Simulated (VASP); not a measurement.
# PtSeS4 (P-43m) in VASP: a series of runs, part 2 of 2

VASP 6.6.1. Earlier steps stand in the parts before.

## Step 3: Single point, PBE

This run uses another cell than the first one, of 25.58 Å³/atom.

Input file INCAR:

```
SYSTEM = PtSeS4
  PREC = Accurate
  ENCUT = 520
  EDIFF = 1E-6
  ISMEAR = 0
  SIGMA = 0.1
  LREAL = .FALSE.
  LASPH = .TRUE.
  NELM = 80
  ALGO = Normal
  ISIF = 2
  LWAVE = .FALSE.
  LCHARG = .FALSE.
  GGA = PE
  NBANDS = 29
```

Input file KPOINTS:

```
Automatic mesh
0
G
  4 4 4
  0 0 0
```

Input file POSCAR:

```
PtSeS4
1.0
    5.3544047928      0.0000000000      0.0000000000
    0.0000000000      5.3544047928      0.0000000000
    0.0000000000      0.0000000000      5.3544047928
Pt Se S
1 1 4
Direct
    0.0000000000      0.0000000000      0.0000000000
    0.5000000000      0.5000000000      0.5000000000
    0.2422187172      0.2422187172      0.2422187172
    0.2422187172      0.7577812828      0.7577812828
    0.7577812828      0.7577812828      0.2422187172
    0.7577812828      0.2422187172      0.7577812828
```

Potentials or basis: VASP PAW PBE potentials, release 64 (Pt, Se, S).

Started as:

```bash
$ cat potpaw_PBE.64/Pt/POTCAR potpaw_PBE.64/Se/POTCAR potpaw_PBE.64/S/POTCAR > POTCAR
$ mpirun -np 1 vasp_std > vasp.out
```

OUTCAR:

```text
SYSTEM = PtSeS4
   PREC = Accurate
   ENCUT = 520
   EDIFF = 1E-6
   ISMEAR = 0
   LREAL = .FALSE.
   LASPH = .TRUE.
   NELM = 80
   ISIF = 2
   GGA = PE

 ion  position               nearest neighbor table
   1  0.000  0.000  0.000-   3 2.25   4 2.25   5 2.25   6 2.25
   2  0.500  0.500  0.500-   3 2.39   4 2.39   5 2.39   6 2.39
   3  0.242  0.242  0.242-   1 2.25   2 2.39
   4  0.242  0.758  0.758-   1 2.25   2 2.39
   5  0.758  0.758  0.242-   1 2.25   2 2.39
   6  0.758  0.242  0.758-   1 2.25   2 2.39

  LATTYP: Found a simple cubic cell.
 ALAT       =     5.3544047928

  Lattice vectors:

 A1 = (   5.3544047928,   0.0000000000,   0.0000000000)
 A2 = (   0.0000000000,   5.3544047928,   0.0000000000)
 A3 = (   0.0000000000,   0.0000000000,   5.3544047928)

Analysis of symmetry for initial positions (statically):
=====================================================================
 Subroutine PRICEL returns:
 Original cell was already a primitive cell.

 Routine SETGRP: Setting up the symmetry group for a
 simple cubic supercell.

 Subroutine GETGRP returns: Found 24 space group operations
 (whereof 24 operations were pure point group operations)
 out of a pool of 48 trial point group operations.

The static configuration has the point symmetry T_d .

Analysis of symmetry for dynamics (positions and initial velocities):
=====================================================================
 Subroutine PRICEL returns:
 Original cell was already a primitive cell.

 Routine SETGRP: Setting up the symmetry group for a
 simple cubic supercell.

 Subroutine GETGRP returns: Found 24 space group operations
 (whereof 24 operations were pure point group operations)
 out of a pool of 48 trial point group operations.

The dynamic configuration has the point symmetry T_d .

 Subroutine INISYM returns: Found 24 space group operations
[... 110 lines left out ...]
     AMIX_MAG =   1.60;   BMIX_MAG =  1.00
  volume/ion in A,a.u.               =      25.58       172.65
  Fermi-wavevector in a.u.,A,eV,Ry     =   1.045643  1.975980 14.876205  1.093370
  Thomas-Fermi vector in A             =   2.180448
   LORBIT       =      0    0 simple, 1 ext, 2 COOP (PROOUT), +10 PAW based schemes
   GGA     = PE    functional components
   LHFCALC =     F    Hartree Fock is set to
   AEXX    =    0.0000 exact exchange contribution
   IVDW    =     0    specifies the selected vdW correction
   LEPSILON=     F    determine dielectric tensor
   LRPA    =     F    only Hartree local field effects (RPA)
 non-spin polarized calculation
 Gauss-broadening in eV      SIGMA  =   0.10
  energy-cutoff  :      520.00
  volume of cell :      153.51
 maximum number of plane-waves:      4224
 NGX is ok and might be reduce to    40

 number of electron      40.0000001 magnetization

 Free energy of the ion-electron system (eV)
  ---------------------------------------------------
  ext. energy  EPLUGINS =         0.00000000
  ---------------------------------------------------
  free energy    TOTEN  =       -22.63782854 eV

  energy without entropy =      -22.60683474  energy(sigma->0) =      -22.62233164

 E-fermi :   2.5402     XC(G=0):  -8.8072

 val. band max:        2.5388221711   @ k =   0.2500   0.0000   0.0000
 cond. band min:       2.6121021342   @ k =   0.5000   0.2500   0.2500
 fundamental gap:      0.0732799631
 Fermi energy:         2.5401895221

 k-point     1 :       0.0000    0.0000    0.0000
  band No.  band energies     occupation
      1     -12.7146      2.00000
      2      -9.7240      2.00000
      3      -9.7240      2.00000
      4      -9.7240      2.00000
      5      -9.0154      2.00000
      6      -3.4094      2.00000
[... 309 lines left out ...]
     28       9.5397      0.00000
     29      10.4138      0.00000

------------------------ aborting loop because EDIFF is reached ----------------------------------------

  FORCE on cell =-STRESS in cart. coord.  units (eV):
  Direction    XX          YY          ZZ          XY          YZ          ZX
  --------------------------------------------------------------------------------------
  -------------------------------------------------------------------------------------
  Total       -0.1903521     -0.1903521     -0.1903521     -0.0000000     -0.0000000      0.0000000
  in kB       -1.9867109     -1.9867109     -1.9867109     -0.0000000     -0.0000000      0.0000000
  external PRESSURE =      -1.9867109 kB  Pullay stress =       0.0000000 kB

 VOLUME and BASIS-vectors are now :
 -----------------------------------------------------------------------------
  energy-cutoff  :      520.00
  volume of cell :      153.51
      direct lattice vectors                 reciprocal lattice vectors
     5.354404793  0.000000000  0.000000000     0.186762122  0.000000000  0.000000000
     0.000000000  5.354404793  0.000000000     0.000000000  0.186762122  0.000000000
     0.000000000  0.000000000  5.354404793     0.000000000  0.000000000  0.186762122

 POSITION                                       TOTAL-FORCE (eV/Angst)
 -----------------------------------------------------------------------------------
      0.00000      0.00000      0.00000         0.000000     -0.000000      0.000000
      2.67720      2.67720      2.67720         0.000000     -0.000000      0.000000
      1.29694      1.29694      1.29694        -0.005810     -0.005810     -0.005810
      1.29694      4.05747      4.05747        -0.005810      0.005810      0.005810
      4.05747      4.05747      1.29694         0.005810      0.005810     -0.005810
      4.05747      1.29694      4.05747         0.005810     -0.005810      0.005810
 -----------------------------------------------------------------------------------
    total drift:                                0.000000      0.000000      0.000000

  FREE ENERGIE OF THE ION-ELECTRON SYSTEM (eV)
  ---------------------------------------------------
  free  energy   TOTEN  =       -22.6378285400 eV

  energy  without entropy=      -22.6068347428  energy(sigma->0) =      -22.62233164
```

OSZICAR:

```text
N       E                     dE             d eps       ncg     rms          rms(c)
DAV:   1     0.223061506488E+03    0.22306E+03   -0.17290E+04   580   0.118E+03
DAV:   2    -0.793360602445E+01   -0.23100E+03   -0.22459E+03   762   0.222E+02
DAV:   3    -0.249035361285E+02   -0.16970E+02   -0.16628E+02   702   0.618E+01
DAV:   4    -0.252029501183E+02   -0.29941E+00   -0.29887E+00   723   0.939E+00
DAV:   5    -0.252091115504E+02   -0.61614E-02   -0.61593E-02   692   0.138E+00    0.221E+01
DAV:   6    -0.243379892141E+02    0.87112E+00   -0.26858E+01   663   0.335E+01    0.216E+01
DAV:   7    -0.226445703266E+02    0.16934E+01   -0.45853E+00   638   0.188E+01    0.808E+00
DAV:   8    -0.226805820313E+02   -0.36012E-01   -0.11070E+00   678   0.589E+00    0.407E+00
DAV:   9    -0.226393971114E+02    0.41185E-01   -0.21249E-01   658   0.373E+00    0.621E-01
DAV:  10    -0.226387732790E+02    0.62383E-03   -0.20409E-02   678   0.120E+00    0.398E-01
DAV:  11    -0.226378017102E+02    0.97157E-03   -0.14960E-03   678   0.332E-01    0.167E-01
DAV:  12    -0.226378223592E+02   -0.20649E-04   -0.72403E-04   692   0.155E-01    0.435E-02
DAV:  13    -0.226378296577E+02   -0.72985E-05   -0.45229E-05   715   0.327E-02    0.352E-02
DAV:  14    -0.226378285655E+02    0.10922E-05   -0.99338E-06   713   0.234E-02    0.916E-03
DAV:  15    -0.226378285400E+02    0.25498E-07   -0.32867E-06   633   0.114E-02
   1 F= -.22637829E+02 E0= -.22622332E+02  d E =-.309938E-01
```

Run time: 88 s. Hardware: 1 thread of Intel Xeon 8259CL, shared host; peak memory 0.26 GiB.

What came out:

* Free energy: -22.6378 eV
* Pressure: -0.2 GPa
* Largest force: 0.010 eV/Å
* Band gap on the k mesh: zero (bands 20 and 21 overlap by 1.09 eV)

Forces on the atoms (eV/Å):
```
Pt   0.000  0.000  0.000
Se   0.000  0.000  0.000
S   -0.006 -0.006 -0.006
S   -0.006  0.006  0.006
S    0.006  0.006 -0.006
S    0.006 -0.006  0.006
```

Caveat: spin-orbit coupling is left out, which moves the levels of the heavy elements.

## Step 4: Single point, PBE

This run uses another cell than the first one, of 25.55 Å³/atom.

Input file INCAR:

```
SYSTEM = PtSeS4
PREC = Accurate
ENCUT = 520
EDIFF = 1E-7
ISMEAR = 0
SIGMA = 0.1
LREAL = .FALSE.
LASPH = .TRUE.
NELM = 100
ALGO = Normal
ISIF = 2
LWAVE = .FALSE.
LCHARG = .TRUE.
GGA = PE
LELF = .TRUE.
LVHAR = .TRUE.
NBANDS = 29
```

Input file KPOINTS:

```
regular mesh
0
G
  8 8 8
  0 0 0
```

Input file POSCAR:

```
PtSeS4
1.0
    5.3519436614      0.0000000000      0.0000000000
    0.0000000000      5.3519436614      0.0000000000
    0.0000000000      0.0000000000      5.3519436614
Pt Se S
1 1 4
Direct
    0.0000000000      0.0000000000      0.0000000000
    0.5000000000      0.5000000000      0.5000000000
    0.2422043407      0.2422043407      0.2422043407
    0.2422043407      0.7577956593      0.7577956593
    0.7577956593      0.7577956593      0.2422043407
    0.7577956593      0.2422043407      0.7577956593
```

Potentials or basis: VASP PAW PBE potentials, release 64 (Pt, Se, S).

Started as:

```bash
$ cat potpaw_PBE.64/Pt/POTCAR potpaw_PBE.64/Se/POTCAR potpaw_PBE.64/S/POTCAR > POTCAR
$ mpirun -np 1 vasp_std > vasp.out
```

OUTCAR:

```text
SYSTEM = PtSeS4
   PREC = Accurate
   ENCUT = 520
   EDIFF = 1E-7
   ISMEAR = 0
   LREAL = .FALSE.
   LASPH = .TRUE.
   NELM = 100
   ISIF = 2
   GGA = PE

 ion  position               nearest neighbor table
   1  0.000  0.000  0.000-   3 2.25   4 2.25   5 2.25   6 2.25
   2  0.500  0.500  0.500-   3 2.39   4 2.39   5 2.39   6 2.39
   3  0.242  0.242  0.242-   1 2.25   2 2.39
   4  0.242  0.758  0.758-   1 2.25   2 2.39
   5  0.758  0.758  0.242-   1 2.25   2 2.39
   6  0.758  0.242  0.758-   1 2.25   2 2.39

  LATTYP: Found a simple cubic cell.
 ALAT       =     5.3519436614

  Lattice vectors:

 A1 = (   5.3519436614,   0.0000000000,   0.0000000000)
 A2 = (   0.0000000000,   5.3519436614,   0.0000000000)
 A3 = (   0.0000000000,   0.0000000000,   5.3519436614)

Analysis of symmetry for initial positions (statically):
=====================================================================
 Subroutine PRICEL returns:
 Original cell was already a primitive cell.

 Routine SETGRP: Setting up the symmetry group for a
 simple cubic supercell.

 Subroutine GETGRP returns: Found 24 space group operations
 (whereof 24 operations were pure point group operations)
 out of a pool of 48 trial point group operations.

The static configuration has the point symmetry T_d .

Analysis of symmetry for dynamics (positions and initial velocities):
=====================================================================
 Subroutine PRICEL returns:
 Original cell was already a primitive cell.

 Routine SETGRP: Setting up the symmetry group for a
 simple cubic supercell.

 Subroutine GETGRP returns: Found 24 space group operations
 (whereof 24 operations were pure point group operations)
 out of a pool of 48 trial point group operations.

The dynamic configuration has the point symmetry T_d .

 Subroutine INISYM returns: Found 24 space group operations
 (whereof 24 operations are pure point group operations),
 and found     1 'primitive' translations
[... 125 lines left out ...]
  Fermi-wavevector in a.u.,A,eV,Ry     =   1.046124  1.976888 14.889890  1.094376
  Thomas-Fermi vector in A             =   2.180949
   LORBIT       =      0    0 simple, 1 ext, 2 COOP (PROOUT), +10 PAW based schemes
   GGA     = PE    functional components
   LHFCALC =     F    Hartree Fock is set to
   AEXX    =    0.0000 exact exchange contribution
   IVDW    =     0    specifies the selected vdW correction
   LEPSILON=     F    determine dielectric tensor
   LRPA    =     F    only Hartree local field effects (RPA)
 non-spin polarized calculation
 Gauss-broadening in eV      SIGMA  =   0.10
  energy-cutoff  :      520.00
  volume of cell :      153.30
 maximum number of plane-waves:      4224
 NGX is ok and might be reduce to    40

 number of electron      40.0000001 magnetization

 Free energy of the ion-electron system (eV)
  ---------------------------------------------------
  ext. energy  EPLUGINS =         0.00000000
  ---------------------------------------------------
  free energy    TOTEN  =       -22.62963141 eV

  energy without entropy =      -22.61157130  energy(sigma->0) =      -22.62060135

 E-fermi :   2.4323     XC(G=0):  -8.8137

 val. band max:        2.4257625694   @ k =   0.3750   0.1250   0.0000
 cond. band min:       2.5305324946   @ k =   0.5000   0.2500   0.2500
 fundamental gap:      0.1047699252
 Fermi energy:         2.4322992709

 k-point     1 :       0.0000    0.0000    0.0000
  band No.  band energies     occupation
      1     -12.7039      2.00000
      2      -9.7171      2.00000
      3      -9.7171      2.00000
      4      -9.7171      2.00000
      5      -9.0059      2.00000
      6      -3.4063      2.00000
[... 757 lines left out ...]
     28      10.3141      0.00000
     29      10.5610      0.00000

 [... further k-points ...]

------------------------ aborting loop because EDIFF is reached ----------------------------------------

  FORCE on cell =-STRESS in cart. coord.  units (eV):
  Direction    XX          YY          ZZ          XY          YZ          ZX
  --------------------------------------------------------------------------------------
  -------------------------------------------------------------------------------------
  Total       -0.1088719     -0.1088719     -0.1088719      0.0000000      0.0000000     -0.0000000
  in kB       -1.1378672     -1.1378672     -1.1378672      0.0000000      0.0000000     -0.0000000
  external PRESSURE =      -1.1378672 kB  Pullay stress =       0.0000000 kB

 VOLUME and BASIS-vectors are now :
 -----------------------------------------------------------------------------
  energy-cutoff  :      520.00
  volume of cell :      153.30
      direct lattice vectors                 reciprocal lattice vectors
     5.351943661  0.000000000  0.000000000     0.186848006  0.000000000  0.000000000
     0.000000000  5.351943661  0.000000000     0.000000000  0.186848006  0.000000000
     0.000000000  0.000000000  5.351943661     0.000000000  0.000000000  0.186848006

 POSITION                                       TOTAL-FORCE (eV/Angst)
 -----------------------------------------------------------------------------------
      0.00000      0.00000      0.00000         0.000000     -0.000000      0.000000
      2.67597      2.67597      2.67597         0.000000     -0.000000      0.000000
      1.29626      1.29626      1.29626        -0.005458     -0.005458     -0.005458
      1.29626      4.05568      4.05568        -0.005458      0.005458      0.005458
      4.05568      4.05568      1.29626         0.005458      0.005458     -0.005458
      4.05568      1.29626      4.05568         0.005458     -0.005458      0.005458
 -----------------------------------------------------------------------------------
    total drift:                                0.000000      0.000000      0.000000

  FREE ENERGIE OF THE ION-ELECTRON SYSTEM (eV)
  ---------------------------------------------------
  free  energy   TOTEN  =       -22.6296314053 eV

  energy  without entropy=      -22.6115712970  energy(sigma->0) =      -22.62060135
```

stdout:

```text
POSCAR found type information on POSCAR PtSeS
 POSCAR found :  3 types and       6 ions
 scaLAPACK will be used
 LDA part: xc-table for (Slater+PW92), standard interpolation
 POSCAR, INCAR and KPOINTS ok, starting setup
 FFT: planning ... GRIDC
 FFT: planning ... GRID_SOFT
 FFT: planning ... GRID
 WAVECAR not read
 entering main loop
```

It took 4.1 min on 1 thread of Intel Xeon 8259CL, shared host; peak memory 0.34 GiB.

What came out:

| Property | Result |
| --- | --- |
| Free energy | -22.6296 eV |
| Pressure | -0.1 GPa |
| Largest force | 0.009 eV/Å |
| Band gap on the k mesh | zero (bands 20 and 21 overlap by 1.09 eV) |

Forces on the atoms (eV/Å):
```
Pt   0.000  0.000  0.000
Se   0.000  0.000  0.000
S   -0.005 -0.005 -0.005
S   -0.005  0.005  0.005
S    0.005  0.005 -0.005
S    0.005 -0.005  0.005
```

Levels at points of the mesh, in eV from the Fermi level:
| k point | band 18 | band 19 | band 20 | band 21 | band 22 | band 23 |
| --- | --- | --- | --- | --- | --- | --- |
| (0.00, 0.00, 0.00) | -1.02 | -1.02 | 0.78 | 0.78 | 0.78 | 1.38 |
| (0.50, 0.00, 0.00) | -1.05 | -0.40 | -0.31 | -0.31 | 1.03 | 1.44 |
| (0.50, 0.50, 0.00) | -0.48 | -0.44 | -0.44 | 0.64 | 1.28 | 1.29 |
| (0.50, 0.50, 0.50) | -0.12 | -0.12 | -0.12 | 0.47 | 0.47 | 2.02 |

Caveat: spin-orbit coupling is left out, which moves the levels of the heavy elements.

## Step 5: Relaxation of cell and atoms, PBE

This run uses another cell than the first one, of 25.58 Å³/atom.

Input file INCAR:

```
SYSTEM = PtSeS4
PREC = Accurate
ENCUT = 600
EDIFF = 1E-7
ISMEAR = 0
SIGMA = 0.1
LREAL = .FALSE.
LASPH = .TRUE.
NELM = 80
ALGO = Normal
ISIF = 3
LWAVE = .FALSE.
LCHARG = .FALSE.
GGA = PE
IBRION = 2
NSW = 100
EDIFFG = -0.01
```

Input file KPOINTS:

```
Automatic mesh
0
G
  8 8 8
  0 0 0
```

Input file POSCAR:

```
PtSeS4
1.0
    5.3544047928      0.0000000000      0.0000000000
    0.0000000000      5.3544047928      0.0000000000
    0.0000000000      0.0000000000      5.3544047928
Pt Se S
1 1 4
Direct
    0.0000000000      0.0000000000      0.0000000000
    0.5000000000      0.5000000000      0.5000000000
    0.2422187172      0.2422187172      0.2422187172
    0.2422187172      0.7577812828      0.7577812828
    0.7577812828      0.7577812828      0.2422187172
    0.7577812828      0.2422187172      0.7577812828
```

Started as:

```bash
$ cat potpaw_PBE.64/Pt/POTCAR potpaw_PBE.64/Se/POTCAR potpaw_PBE.64/S/POTCAR > POTCAR
$ mpirun -np 1 vasp_std > vasp.out
```

Wall time 11 min (1 thread of Intel Xeon 8259CL, shared host); peak memory 0.45 GiB.

It converged, with:

```yaml
Free_energy: -22.6303 eV
Relaxed_volume: 25.52 Å³/atom
Relaxed_cell: a = 5.350 Å, b = 5.350 Å, c = 5.350 Å, α = 90.00°, β = 90.00°, γ = 90.00°
Space_group_after_relaxing_to_0.1_Å: P-43m (No. 215)
Energy_gained_by_relaxing: 0.0 meV/atom
Ionic_steps: 3
Pressure_after_relaxing: 0.0 GPa
Largest_force_after_relaxing: 0.007 eV/Å
Band_gap_on_the_k_mesh: zero (bands 20 and 21 overlap by 1.09 eV)
```

Forces in eV/Å, atoms in the order of the input:
```
Pt   0.000  0.000  0.000
Se   0.000  0.000  0.000
S    0.004  0.004  0.004
S    0.004 -0.004 -0.004
S   -0.004 -0.004  0.004
S   -0.004  0.004 -0.004
```

Step by step:
```csv
step,energy change (eV),largest force (eV/Å),pressure (GPa),volume (Å³)
1,0.0000,0.0197,-0.17,153.51
2,-0.0002,0.0222,0.09,152.90
3,-0.0002,0.0074,0.00,153.12
```

Final structure:
```yaml
crystal:
  lattice:
    - [5.34983, 0.00000, 0.00000]
    - [0.00000, 5.34983, 0.00000]
    - [0.00000, 0.00000, 5.34983]
  atoms:
    - { symbol: Pt, position: [0.00000, 0.00000, 0.00000] }
    - { symbol: Se, position: [0.50000, 0.50000, 0.50000] }
    - { symbol: S, position: [0.24215, 0.24215, 0.24215] }
    - { symbol: S, position: [0.24215, 0.75785, 0.75785] }
    - { symbol: S, position: [0.75785, 0.75785, 0.24215] }
    - { symbol: S, position: [0.75785, 0.24215, 0.75785] }
```

Levels at points of the mesh, in eV from the Fermi level:
| k point | band 18 | band 19 | band 20 | band 21 | band 22 | band 23 |
| --- | --- | --- | --- | --- | --- | --- |
| (0.00, 0.00, 0.00) | -1.02 | -1.02 | 0.78 | 0.78 | 0.78 | 1.38 |
| (0.50, 0.00, 0.00) | -1.05 | -0.40 | -0.31 | -0.31 | 1.03 | 1.44 |
| (0.50, 0.50, 0.00) | -0.48 | -0.44 | -0.44 | 0.65 | 1.28 | 1.30 |
| (0.50, 0.50, 0.50) | -0.12 | -0.12 | -0.12 | 0.48 | 0.48 | 2.02 |

Caveat: spin-orbit coupling is left out, which moves the levels of the heavy elements.

## Step 6: The runs side by side

```tsv
task	cell	k mesh	cutoff (eV)	gap on the mesh (eV)	pressure (GPa)	largest force (eV/Å)
single point	a = 4.898 Å, 6 atoms, atomic positions A	4 × 4 × 4	520	none	429.2	189.46
single point	a = 5.354 Å, 6 atoms, atomic positions B	4 × 4 × 4	520	none	-0.2	0.01
single point	a = 5.352 Å, 6 atoms, atomic positions B	8 × 8 × 8	520	none	-0.1	0.01
relaxation of cell and atoms	relaxed from a = 5.354 Å, 6 atoms, atomic positions B	8 × 8 × 8	600	none	0.0	0.01
```

Alike in all rows: level PBE; potentials or basis VASP PAW PBE potentials, release 64 (Pt, Se, S); no spin polarisation; smearing gaussian 0.1 eV.

Caveats: spin-orbit coupling is left out, which moves the levels of the heavy elements; atoms lie so close that the PAW spheres overlap strongly, which falsifies energies and pressures (at least some runs); the cell stands under pressure (at least some runs); forces of over 1 eV/Å act on the atoms, so gaps and moduli don't describe the material at rest (at least some runs).

Total energies depend on the potentials used, so only differences within one code and one set of settings carry meaning.

The gap in the log of VASP goes by the Fermi energy; the results here count the filled bands.